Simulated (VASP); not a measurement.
# BaS (P6_3/mmc) in VASP: relaxation of cell and atoms with r2SCAN

Aim: the relaxation of cell and atoms of BaS with r2SCAN.

Program: VASP 6.6.1. These are calculated values, not measurements. Logs are shortened: lines on timing, memory, paths and dates and some standing lists are left out, and cuts for length are marked.

### 1 The cell of the first run

It takes space group P6_3/mmc (No. 194, hexagonal). The conventional cell has a = 5.382 Å, b = 5.382 Å, c = 6.383 Å, α = 90.00°, β = 90.00°, γ = 120.00°. Ba (site symmetry -6m2) has 5 S at 3.11 to 3.19 Å within 4.1 Å. S (site symmetry -6m2) has 5 Ba at 3.11 to 3.19 Å within 4.1 Å.

### 2 Relaxation of cell and atoms, r2SCAN

Input file POSCAR:

```
BaS
1.0
    5.3818557040      0.0000000000      0.0000000000
   -2.6909278520      4.6608237591      0.0000000000
    0.0000000000      0.0000000000      6.3833226780
Ba S
2 2
Direct
    0.3333333333      0.6666666667     -0.0625004829
    0.6666666667      0.3333333333      0.4374995171
    0.3333333333      0.6666666667      0.4375004829
    0.6666666667      0.3333333333      0.9375004829
```

Input file INCAR.step1:

```
SYSTEM = BaS
ALGO = Normal
EDIFF = 1E-4
ENCUT = 600
GGA = PE
ISMEAR = -1
LASPH = .TRUE.
LCHARG = .FALSE.
LREAL = .FALSE.
LWAVE = .TRUE.
NELM = 100
PREC = Accurate
SIGMA = 0.02
```

Input file INCAR.step2:

```
SYSTEM = BaS
ALGO = Normal
EDIFF = 1E-7
EDIFFG = -0.005
ENCUT = 600
IBRION = 2
ISIF = 3
ISMEAR = -1
ISTART = 1
LASPH = .TRUE.
LCHARG = .FALSE.
LMIXTAU = .TRUE.
LREAL = .FALSE.
LWAVE = .FALSE.
METAGGA = R2SCAN
NELM = 100
NSW = 80
PREC = Accurate
SIGMA = 0.02
```

Input file KPOINTS:

```
k-points
0
G
  6 6 4
  0 0 0
```

Potentials or basis: VASP PAW PBE potentials, release 64 (Ba_sv, S).

Command:

```
cat potpaw_PBE.64/Ba_sv/POTCAR potpaw_PBE.64/S/POTCAR > POTCAR
cp INCAR.step1 INCAR
mpirun -np 1 vasp_std > vasp.out
cp INCAR.step2 INCAR
mpirun -np 1 vasp_std > vasp.out
```

OUTCAR:

```text
SYSTEM = BaS
   EDIFF = 1E-7
   EDIFFG = -0.005
   ENCUT = 600
   IBRION = 2
   ISIF = 3
   ISMEAR = -1
   ISTART = 1
   LASPH = .TRUE.
   LREAL = .FALSE.
   METAGGA = R2SCAN
   NELM = 100
   NSW = 80
   PREC = Accurate

 ion  position               nearest neighbor table
   1  0.333  0.667  0.937-   4 3.11   4 3.11   4 3.11   3 3.19   3 3.19   2 4.45   2 4.45   2 4.45
                             2 4.45   2 4.45   2 4.45
   2  0.667  0.333  0.437-   3 3.11   3 3.11   3 3.11   4 3.19   4 3.19   1 4.45   1 4.45   1 4.45
                             1 4.45   1 4.45   1 4.45
   3  0.333  0.667  0.438-   2 3.11   2 3.11   2 3.11   1 3.19   1 3.19
   4  0.667  0.333  0.938-   1 3.11   1 3.11   1 3.11   2 3.19   2 3.19

  LATTYP: Found a hexagonal cell.
 ALAT       =     5.3818557040
 C/A-ratio  =     1.1860820931

  Lattice vectors:

 A1 = (   5.3818557040,   0.0000000000,   0.0000000000)
 A2 = (  -2.6909278520,   4.6608237591,   0.0000000000)
 A3 = (   0.0000000000,   0.0000000000,   6.3833226780)

Analysis of symmetry for initial positions (statically):
=====================================================================
 Subroutine PRICEL returns:
 Original cell was already a primitive cell.

 Routine SETGRP: Setting up the symmetry group for a
 hexagonal supercell.

 Subroutine GETGRP returns: Found 24 space group operations
 (whereof  6 operations were pure point group operations)
 out of a pool of 24 trial point group operations.

The static configuration has the point symmetry C_3v.
 The point group associated with its full space group is D_6h.

Analysis of symmetry for dynamics (positions and initial velocities):
=====================================================================
 Subroutine PRICEL returns:
 Original cell was already a primitive cell.

 Routine SETGRP: Setting up the symmetry group for a
 hexagonal supercell.

 Subroutine GETGRP returns: Found 24 space group operations
 (whereof  6 operations were pure point group operations)
 out of a pool of 24 trial point group operations.

The dynamic configuration has the point symmetry C_3v.
 The point group associated with its full space group is D_6h.

 Subroutine INISYM returns: Found 24 space group operations
 (whereof  6 operations are pure point group operations),
 and found     1 'primitive' translations

----------------------------------------------------------------------------------------

                                     Primitive cell

  volume of cell :     160.1185

  direct lattice vectors                    reciprocal lattice vectors
[... 78 lines left out ...]
   PREC   = accura    normal or accurate (medium, high low for compatibility)
   ISTART =      1    job   : 0-new  1-cont  2-samecut
   ICHARG =      0    charge: 1-file 2-atom 10-const
   ISPIN  =      1    spin polarized calculation?
   LNONCOLLINEAR =      F non collinear calculations
   LSORBIT =      F    spin-orbit coupling
   LASPH  =      T    aspherical Exc in radial PAW
   ENCUT  =  600.0 eV  44.10 Ry    6.64 a.u.  10.75 10.75 12.75*2*pi/ulx,y,z
   NELM   =    100;   NELMIN=  2; NELMDL=  0     # of ELM steps
   EDIFF  = 0.1E-06   stopping-criterion for ELM
   LREAL  =      F    real-space projection
   EDIFFG = -.5E-02   stopping-criterion for IOM
   NSW    =     80    number of steps for IOM
   IBRION =      2    ionic relax: 0-MD 1-quasi-New 2-CG
   NFREE  =      1    steps in history (QN), initial steepest desc. (CG)
   ISIF   =      3    stress and relaxation
   ISYM   =      2    0-nonsym 1-usesym 2-fastsym
   POTIM  = 0.5000    time-step for ionic-motion
   TEBEG  =    0.0;   TEEND  =   0.0 temperature during run
   PSTRESS=    0.0 pullay stress
   NELECT =      32.0000    total number of electrons
   NUPDOWN=      -1.0000    fix difference up-down
   EMIN   =  10.00;   EMAX   =-10.00  energy-range for DOS
   EFERMI =   0.00;   METHOD = LEGACY
   ISMEAR =    -1;   SIGMA  =   0.02  broadening in eV -4-tet -1-fermi 0-gaus
   EFERMI_NEDOS =   21; number of points for ismear=-14 and -15
   IALGO  =     38    algorithm
   IMIX   =      4    mixing-type and parameters
     AMIX     =   0.40;   BMIX     =  1.00
     AMIX_MAG =   1.60;   BMIX_MAG =  1.00
  volume/ion in A,a.u.               =      40.03       270.13
  Fermi-wavevector in a.u.,A,eV,Ry     =   0.957145  1.808741 12.464653  0.916126
  Thomas-Fermi vector in A             =   2.086136
   LORBIT       =      0    0 simple, 1 ext, 2 COOP (PROOUT), +10 PAW based schemes
   METAGGA = R2SCAN    functional components
   LHFCALC =     F    Hartree Fock is set to
   AEXX    =    0.0000 exact exchange contribution
   IVDW    =     0    specifies the selected vdW correction
   LEPSILON=     F    determine dielectric tensor
   LRPA    =     F    only Hartree local field effects (RPA)
 conjugate gradient relaxation of ions
 non-spin polarized calculation
  energy-cutoff  :      600.00
  volume of cell :      160.12
 maximum number of plane-waves:      5401
 NGX is ok and might be reduce to    48

--------------------------------------- Ionic step        1  -------------------------------------------

 number of electron      32.0000000 magnetization

 Free energy of the ion-electron system (eV)
  ---------------------------------------------------
  ext. energy  EPLUGINS =         0.00000000
  ---------------------------------------------------
  free energy    TOTEN  =       -77.86753909 eV

  energy without entropy =      -77.86753909  energy(sigma->0) =      -77.86753909

------------------------ aborting loop because EDIFF is reached ----------------------------------------

  FORCE on cell =-STRESS in cart. coord.  units (eV):
  Direction    XX          YY          ZZ          XY          YZ          ZX
  --------------------------------------------------------------------------------------
  -------------------------------------------------------------------------------------
  Total        0.4156799      0.4156799      0.5074960      0.0000000     -0.0000000     -0.0000000
  in kB        4.1593746      4.1593746      5.0781054      0.0000000     -0.0000000     -0.0000000
  external PRESSURE =       4.4656182 kB  Pullay stress =       0.0000000 kB
[... 139 lines left out ...]
--------------------------------------- Ionic step        5  -------------------------------------------

 number of electron      32.0000001 magnetization

 Free energy of the ion-electron system (eV)
  ---------------------------------------------------
  ext. energy  EPLUGINS =         0.00000000
  ---------------------------------------------------
  free energy    TOTEN  =       -77.87033576 eV

  energy without entropy =      -77.87033576  energy(sigma->0) =      -77.87033576

 E-fermi :   0.6303     XC(G=0):  -7.9179

 val. band max:        0.1623861183   @ k =   0.0000   0.0000   0.0000
 cond. band min:       3.0002043203   @ k =   0.3333   0.3333   0.0000
 fundamental gap:      2.8378182020
 Fermi energy:         0.6303234355

 k-point     1 :       0.0000    0.0000    0.0000
  band No.  band energies     occupation
      1     -26.8879      2.00000
      2     -26.8372      2.00000
      3     -11.9150      2.00000
      4     -11.7696      2.00000
      5     -11.7696      2.00000
      6     -11.6210      2.00000
[... 503 lines left out ...]
  FREE ENERGIE OF THE ION-ELECTRON SYSTEM (eV)
  ---------------------------------------------------
  free  energy   TOTEN  =       -77.8703357607 eV

  energy  without entropy=      -77.8703357607  energy(sigma->0) =      -77.87033576

 reached required accuracy - stopping structural energy minimisation
```

Run time: 26 min. Hardware: 1 thread of AMD EPYC 9R14 (Zen 4), shared host; peak memory 0.38 GiB.

Results:

```
Free energy                           : -77.8703 eV
Relaxed volume                        : 40.55 Å³/atom
Relaxed cell                          : a = 5.404 Å, b = 5.404 Å, c = 6.412 Å, α = 90.00°, β = 90.00°, γ = 120.00°
Space group after relaxing (to 0.1 Å) : P6_3/mmc (No. 194)
Energy gained by relaxing             : 0.7 meV/atom
Ionic steps                           : 5
Pressure after relaxing               : 0.0 GPa
Band gap on the k mesh                : 2.84 eV (least direct gap 2.98 eV)
```

Step by step:
```tsv
step	energy change (eV)	largest force (eV/Å)	pressure (GPa)	volume (Å³)
1	0.0000	0.0000	0.45	160.12
2	-0.0026	0.0000	-0.12	162.72
3	-0.0028	0.0000	0.01	162.12
4	-0.0028	0.0000	0.00	162.16
5	-0.0028	0.0000	-0.01	162.19
```

Final structure:
```
Ba S
1.0
     5.40443    0.00000    0.00000
    -2.70222    4.68038    0.00000
     0.00000    0.00000    6.41182
Ba S
2 2
Direct
  0.33333 0.66667 0.93750
  0.66667 0.33333 0.43750
  0.33333 0.66667 0.43750
  0.66667 0.33333 0.93750
```

Levels at points of the mesh, in eV from the valence-band top:
| k point | band 13 | band 14 | band 15 | band 16 | band 17 | band 18 | band 19 | band 20 |
| --- | --- | --- | --- | --- | --- | --- | --- | --- |
| (0.00, 0.00, 0.00) | -0.87 | -0.87 | -0.44 | 0.00 | 3.06 | 4.15 | 4.15 | 5.34 |
| (0.50, 0.00, 0.00) | -0.49 | -0.41 | -0.33 | -0.31 | 3.53 | 3.70 | 3.85 | 5.50 |
| (0.00, 0.00, 0.50) | -0.99 | -0.99 | -0.99 | -0.99 | 4.08 | 4.08 | 5.95 | 5.95 |
| (0.50, 0.00, 0.50) | -0.84 | -0.84 | -0.51 | -0.51 | 4.18 | 4.18 | 5.40 | 5.40 |

Caveat: the structure was generated, so it needn't be the stable form of BaS; the PAW data sets were made with another functional, which shifts forces and pressure a little; spin-orbit coupling is left out, which moves the levels of the heavy elements. A k mesh can miss the band edges.
